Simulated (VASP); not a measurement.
A run of VASP 6.6.1 is set up as follows.

The input INCAR:

```
SYSTEM = NaW16
PREC     = Accurate       ! precision mode
ENCUT    = 520            ! plane-wave cutoff, eV
EDIFF    = 1E-7           ! SCF threshold, eV
ISMEAR   = 0              ! smearing method
SIGMA    = 0.15           ! smearing width, eV
LREAL    = Auto         
LASPH    = .True.         ! aspherical terms in the spheres
NELM     = 80             ! most SCF steps
ALGO     = Normal         ! electronic algorithm
ISIF     = 2              ! what is computed and relaxed
LWAVE    = .False.        ! write WAVECAR
LCHARG   = .False.        ! write CHGCAR
GGA      = PS             ! functional
IBRION   = 2              ! ionic algorithm
NSW      = 80             ! ionic steps
EDIFFG   = -0.03          ! ionic threshold
KPAR     = 4
```

Contents of KPOINTS:

```
Automatic mesh
0
Gamma
  3 3 3
  0 0 0
```

POSCAR

```
NaW16
1.0
    6.3200000000      0.0000000000      0.0000000000
    0.0000000000      6.3200000000      0.0000000000
    0.0000000000      0.0000000000      6.3200000000
W Na
16 1
Direct
    0.0000000000      0.0000000000      0.0000000000
    0.5000000000      0.0000000000      0.0000000000
    0.0000000000      0.5000000000      0.0000000000
    0.0000000000      0.0000000000      0.5000000000
    0.2500000000      0.2500000000      0.2500000000
    0.5000000000      0.5000000000      0.0000000000
    0.5000000000      0.0000000000      0.5000000000
    0.7500000000      0.2500000000      0.2500000000
    0.0000000000      0.5000000000      0.5000000000
    0.2500000000      0.7500000000      0.2500000000
    0.2500000000      0.2500000000      0.7500000000
    0.5000000000      0.5000000000      0.5000000000
    0.7500000000      0.7500000000      0.2500000000
    0.7500000000      0.2500000000      0.7500000000
    0.2500000000      0.7500000000      0.7500000000
    0.7500000000      0.7500000000      0.7500000000
    0.6211904600      0.2584280500      0.4987025300
```

Potentials or basis: VASP PAW PBE potentials, release 64 (W_sv, Na_pv).

The run is started by

```sh
$ cat potpaw_PBE.64/W_sv/POTCAR potpaw_PBE.64/Na_pv/POTCAR > POTCAR
$ mpirun -np 4 vasp_std > vasp.out
```

Problem. Predict the band gap on the k mesh.

Solution. Zero (an odd number of electrons rules out a gap without spin polarisation).

Final structure:
```yaml
crystal:
  lattice:
    - [6.32000, 0.00000, 0.00000]
    - [0.00000, 6.32000, 0.00000]
    - [0.00000, 0.00000, 6.32000]
  atoms:
    - { symbol: W, position: [0.01364, 0.98835, 0.99987] }
    - { symbol: W, position: [0.49805, 0.99713, 0.00007] }
    - { symbol: W, position: [0.01321, 0.51159, 0.99987] }
    - { symbol: W, position: [0.99558, 0.00226, 0.49997] }
    - { symbol: W, position: [0.25372, 0.25023, 0.25150] }
    - { symbol: W, position: [0.49824, 0.50303, 0.00007] }
    - { symbol: W, position: [0.46566, 0.94664, 0.50020] }
    - { symbol: W, position: [0.78645, 0.24884, 0.19607] }
    - { symbol: W, position: [0.99616, 0.49870, 0.49997] }
    - { symbol: W, position: [0.23581, 0.75080, 0.23776] }
    - { symbol: W, position: [0.25383, 0.25024, 0.74833] }
    - { symbol: W, position: [0.46220, 0.55703, 0.50023] }
    - { symbol: W, position: [0.75197, 0.74966, 0.24673] }
    - { symbol: W, position: [0.78583, 0.24887, 0.80332] }
    - { symbol: W, position: [0.23573, 0.75081, 0.76227] }
    - { symbol: W, position: [0.75200, 0.74967, 0.75326] }
    - { symbol: Na, position: [0.62310, 0.25457, 0.49920] }
```

Caveat: spin-orbit coupling is left out, which moves the levels of the heavy elements.

Run time: the PBEsol relaxation behind this (17 atoms in its input) needed 54 min of wall time on 4 MPI ranks of Intel Xeon Platinum 8488C (Sapphire Rapids). The host was shared with other jobs, which can slow a run.
